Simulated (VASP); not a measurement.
# Co (P6_3/mmc) in VASP: further runs, part 2 of 2

VASP 6.6.1. The steps go on from the part before.

## Step 4: Single point, LDA (10.84 Å³/atom)

This run uses another cell than the first one, of 10.84 Å³/atom.

Contents of INCAR:

```
ALGO = Fast
EDIFF = 1E-7
ENCUT = 520
ISIF = 2
ISMEAR = 0
LASPH = True
LCHARG = False
LREAL = False
LWAVE = False
NBANDS = 16
NELM = 100
PREC = Accurate
SIGMA = 0.15
```

Contents of KPOINTS:

```
k-points
0
Gamma
  24 24 12
```

Contents of POSCAR:

```
Co
1.0
    2.4944345983      0.0000000000      0.0000000000
   -1.2472172991      2.1602437303      0.0000000000
    0.0000000000      0.0000000000      4.0236895499
Co
2
Direct
    0.6666666667      0.3333333333      0.2500000000
    0.3333333333      0.6666666667      0.7500000000
```

Potentials or basis: VASP PAW LDA potentials, release 64 (Co).

The run is started by

```
$ cat potpaw_LDA.64/Co/POTCAR > POTCAR
$ mpirun -np 1 vasp_std > vasp.out
```

OUTCAR:

```text
EDIFF = 1E-7
   ENCUT = 520
   ISIF = 2
   ISMEAR = 0
   LASPH = True
   LREAL = False
   NELM = 100
   PREC = Accurate

 ion  position               nearest neighbor table
   1  0.667  0.333  0.250-   2 2.47   2 2.47   2 2.47   2 2.47   2 2.47   2 2.47
   2  0.333  0.667  0.750-   1 2.47   1 2.47   1 2.47   1 2.47   1 2.47   1 2.47

  LATTYP: Found a hexagonal cell.
 ALAT       =     2.4944345983
 C/A-ratio  =     1.6130667658

  Lattice vectors:

 A1 = (   2.4944345983,   0.0000000000,   0.0000000000)
 A2 = (  -1.2472172991,   2.1602437303,   0.0000000000)
 A3 = (   0.0000000000,   0.0000000000,   4.0236895499)

Analysis of symmetry for initial positions (statically):
=====================================================================
 Subroutine PRICEL returns:
 Original cell was already a primitive cell.

 Routine SETGRP: Setting up the symmetry group for a
 hexagonal supercell.

 Subroutine GETGRP returns: Found 24 space group operations
 (whereof 12 operations were pure point group operations)
 out of a pool of 24 trial point group operations.

The static configuration has the point symmetry D_3d.
 The point group associated with its full space group is D_6h.

Analysis of symmetry for dynamics (positions and initial velocities):
=====================================================================
 Subroutine PRICEL returns:
 Original cell was already a primitive cell.

 Routine SETGRP: Setting up the symmetry group for a
 hexagonal supercell.

 Subroutine GETGRP returns: Found 24 space group operations
 (whereof 12 operations were pure point group operations)
 out of a pool of 24 trial point group operations.

The dynamic configuration has the point symmetry D_3d.
 The point group associated with its full space group is D_6h.

 Subroutine INISYM returns: Found 24 space group operations
 (whereof 12 operations are pure point group operations),
 and found     1 'primitive' translations
[... 113 lines left out ...]
   IMIX   =      4    mixing-type and parameters
     AMIX     =   0.40;   BMIX     =  1.00
     AMIX_MAG =   1.60;   BMIX_MAG =  1.00
  volume/ion in A,a.u.               =      10.84        73.16
  Fermi-wavevector in a.u.,A,eV,Ry     =   1.538624  2.907578 32.209948  2.367364
  Thomas-Fermi vector in A             =   2.644966
   LORBIT       =      0    0 simple, 1 ext, 2 COOP (PROOUT), +10 PAW based schemes
   GGA     = CA    functional components
   LHFCALC =     F    Hartree Fock is set to
   AEXX    =    0.0000 exact exchange contribution
   IVDW    =     0    specifies the selected vdW correction
   LEPSILON=     F    determine dielectric tensor
   LRPA    =     F    only Hartree local field effects (RPA)
 non-spin polarized calculation
 RMM-DIIS sequential band-by-band and
 Gauss-broadening in eV      SIGMA  =   0.15
  energy-cutoff  :      520.00
  volume of cell :       21.68
 maximum number of plane-waves:       597
 NGX is ok and might be reduce to    20
   NGX =  9   NGY =  9   NGZ = 15

 number of electron      17.9999995 magnetization

 Free energy of the ion-electron system (eV)
  ---------------------------------------------------
  ext. energy  EPLUGINS =         0.00000000
  ---------------------------------------------------
  free energy    TOTEN  =       -15.85624672 eV

  energy without entropy =      -15.78786510  energy(sigma->0) =      -15.82205591

 E-fermi :   9.8776     XC(G=0): -13.7572

 val. band max:        9.8774351462   @ k =   0.0833   0.0417   0.3333
 cond. band min:       9.8779142107   @ k =   0.3333   0.1667   0.1667
 fundamental gap:      0.0004790645
 Fermi energy:         9.8776497081

 k-point     1 :       0.0000    0.0000    0.0000
  band No.  band energies     occupation
      1       1.0845      2.00000
      2       5.2572      2.00000
      3       8.0682      2.00000
      4       8.1041      2.00000
      5       8.1041      2.00000
      6       8.4433      2.00000
[... 433 lines left out ...]
      3       6.0745      2.00000
      4       7.7410      2.00000
      5       7.9161      2.00000
      6       8.1237      2.00000
[... 8 lines left out ...]
     15      23.1831      0.00000
     16      24.0481      0.00000

 [... further k-points ...]

------------------------ aborting loop because EDIFF is reached ----------------------------------------

  FORCE on cell =-STRESS in cart. coord.  units (eV):
  Direction    XX          YY          ZZ          XY          YZ          ZX
  --------------------------------------------------------------------------------------
  -------------------------------------------------------------------------------------
  Total       -3.7975295     -3.7975295     -3.9041125     -0.0000000      0.0000000      0.0000000
  in kB     -280.6159791   -280.6159791   -288.4918626     -0.0000000      0.0000000      0.0000000
  external PRESSURE =    -283.2412736 kB  Pullay stress =       0.0000000 kB

 VOLUME and BASIS-vectors are now :
 -----------------------------------------------------------------------------
  energy-cutoff  :      520.00
  volume of cell :       21.68
      direct lattice vectors                 reciprocal lattice vectors
     2.494434598  0.000000000  0.000000000     0.400892451  0.231455364  0.000000000
    -1.247217299  2.160243730  0.000000000     0.000000000  0.462910729  0.000000000
     0.000000000  0.000000000  4.023689550     0.000000000  0.000000000  0.248528120

 POSITION                                       TOTAL-FORCE (eV/Angst)
 -----------------------------------------------------------------------------------
      1.24722      0.72008      1.00592        -0.000000      0.000000      0.000000
     -0.00000      1.44016      3.01777         0.000000     -0.000000      0.000000
 -----------------------------------------------------------------------------------
    total drift:                                0.000000     -0.000000     -0.000000

  FREE ENERGIE OF THE ION-ELECTRON SYSTEM (eV)
  ---------------------------------------------------
  free  energy   TOTEN  =       -15.8562467181 eV

  energy  without entropy=      -15.7878651028  energy(sigma->0) =      -15.82205591
```

stdout:

```text
POSCAR found type information on POSCAR Co
 POSCAR found :  1 types and       2 ions
 scaLAPACK will be used
 LDA part: xc-table for (Slater(with rela. corr.)+CA(PZ))
 , standard interpolation
 POSCAR, INCAR and KPOINTS ok, starting setup
 FFT: planning ... GRIDC
 FFT: planning ... GRID_SOFT
 FFT: planning ... GRID
 WAVECAR not read
 entering main loop
WARNING in EDDRMM: call to ZHEGV failed, returncode =   8  4     16
WARNING in EDDRMM: call to ZHEGV failed, returncode =   8  4     16
 num prob WARNING in EDDRMM: call to ZHEGV failed, returncode =   8  4     16
WARNING in EDDRMM: call to ZHEGV failed, returncode =   8  4     16
 num prob WARNING in EDDRMM: call to ZHEGV failed, returncode =   6  3     15
WARNING in EDDRMM: call to ZHEGV failed, returncode =   8  4     16
WARNING in EDDRMM: call to ZHEGV failed, returncode =   8  4     16
```

It took 2 min on 1 thread of Intel Xeon Platinum 8488C (Sapphire Rapids), shared host; peak memory 0.23 GiB.

What came out:

```
Free energy            : -15.8562 eV
Pressure               : -28.3 GPa
Band gap on the k mesh : zero (bands 9 and 10 overlap by 1.43 eV)
```

Levels at points of the mesh, in eV from the Fermi level:
```tsv
k point	band 5	band 6	band 7	band 8	band 9	band 10	band 11	band 12	band 13	band 14
(0.00, 0.00, 0.00)	-1.77	-1.43	-1.43	-1.08	-1.08	0.06	0.09	0.09	6.91	22.01
(0.50, 0.00, 0.00)	-1.95	-1.75	-1.40	0.23	0.34	0.39	1.91	3.82	9.97	10.58
(0.00, 0.00, 0.50)	-1.85	-1.85	-1.85	-1.85	-0.23	-0.23	-0.23	-0.23	15.37	15.37
(0.50, 0.00, 0.50)	-0.95	-0.95	-0.32	-0.32	0.33	0.33	1.90	1.90	7.74	7.74
```

Caveat: the cell stands under tension; the run has no spin polarisation. Spin polarisation is off, so any magnetic state and its effect on volume and gap are missing.

## Step 5: Single point, LDA (7.51 Å³/atom)

This run uses another cell than the first one, of 7.51 Å³/atom.

Contents of INCAR:

```
SYSTEM = Co
PREC = Accurate ; ENCUT = 520
EDIFF = 1E-6 ; ISMEAR = 0
SIGMA = 0.15 ; LREAL = .False.
LASPH = .True. ; NELM = 60
ALGO = Normal ; ISIF = 2
LWAVE = .False. ; LCHARG = .True.
GGA = CA ; LELF = .True.
LVHAR = .True. ; NBANDS = 16
```

Contents of KPOINTS:

```
Automatic mesh
0
Gamma
  24 24 12
  0 0 0
```

Contents of POSCAR:

```
Co
1.0
    2.2066455177      0.0000000000      0.0000000000
   -1.1033227588      1.9110110755      0.0000000000
    0.0000000000      0.0000000000      3.5594665484
Co
2
Direct
    0.6666666667      0.3333333333      0.2500000000
    0.3333333333      0.6666666667      0.7500000000
```

The run is started by

```
$ cat potpaw_LDA.64/Co/POTCAR > POTCAR
$ mpirun -np 1 vasp_std > vasp.out
```

It took 36 s on 1 thread of Intel Xeon Platinum 8488C (Sapphire Rapids), shared host; peak memory 0.19 GiB.

Results (log left out):

```
Free energy            : -14.7027 eV
Pressure               : 136.0 GPa
Band gap on the k mesh : zero (bands 9 and 10 overlap by 2.50 eV)
```

Stress tensor (GPa, compression positive):
```
135.25   0.00   0.00
  0.00 135.25   0.00
  0.00   0.00 137.40
```

Levels at points of the mesh, in eV from the Fermi level:
| k point | band 5 | band 6 | band 7 | band 8 | band 9 | band 10 | band 11 | band 12 | band 13 | band 14 |
| --- | --- | --- | --- | --- | --- | --- | --- | --- | --- | --- |
| (0.00, 0.00, 0.00) | -3.11 | -2.50 | -2.50 | -1.88 | -1.88 | -0.29 | 0.13 | 0.13 | 10.55 | 24.61 |
| (0.50, 0.00, 0.00) | -3.24 | -3.00 | -2.38 | 0.40 | 0.59 | 0.68 | 2.88 | 5.77 | 13.18 | 14.29 |
| (0.00, 0.00, 0.50) | -3.23 | -3.23 | -3.23 | -3.23 | -0.40 | -0.40 | -0.40 | -0.40 | 19.72 | 19.72 |
| (0.50, 0.00, 0.50) | -1.68 | -1.68 | -0.61 | -0.61 | 0.57 | 0.57 | 2.54 | 2.54 | 11.43 | 11.43 |

Caveat: the cell stands under pressure; the run has no spin polarisation. Spin polarisation is off, so any magnetic state and its effect on volume and gap are missing.

## Step 6: Summary

```csv
spin,fixed moment (μB),cell,gap on the mesh (eV),pressure (GPa),moment (μB)
"collinear, ferromagnetic start",4.4,"a = 2.557, b = 2.557, c = 4.124 Å, angles 90.0, 90.0, 120.0°, 2 atoms",-,-18.2,4.40
"collinear, ferromagnetic start",2.75,"a = 2.557, b = 2.557, c = 4.124 Å, angles 90.0, 90.0, 120.0°, 2 atoms",-,-31.9,2.75
off,-,"a = 2.494, b = 2.494, c = 4.024 Å, angles 90.0, 90.0, 120.0°, 2 atoms",none,-28.3,-
off,-,"a = 2.207, b = 2.207, c = 3.559 Å, angles 90.0, 90.0, 120.0°, 2 atoms",none,136.0,-
```

Alike in all rows: task single point; level LDA; potentials or basis VASP PAW LDA potentials, release 64 (Co); k mesh 24 × 24 × 12; cutoff (eV) 520; smearing gaussian 0.15 eV.

Caveats: the cell stands under tension (at least some runs); the total moment is fixed, so each spin has its own Fermi level and the state may be an excited one (at least some runs); the cell stands under pressure (at least some runs).

Absolute energies hang on the potentials; compare differences alone.
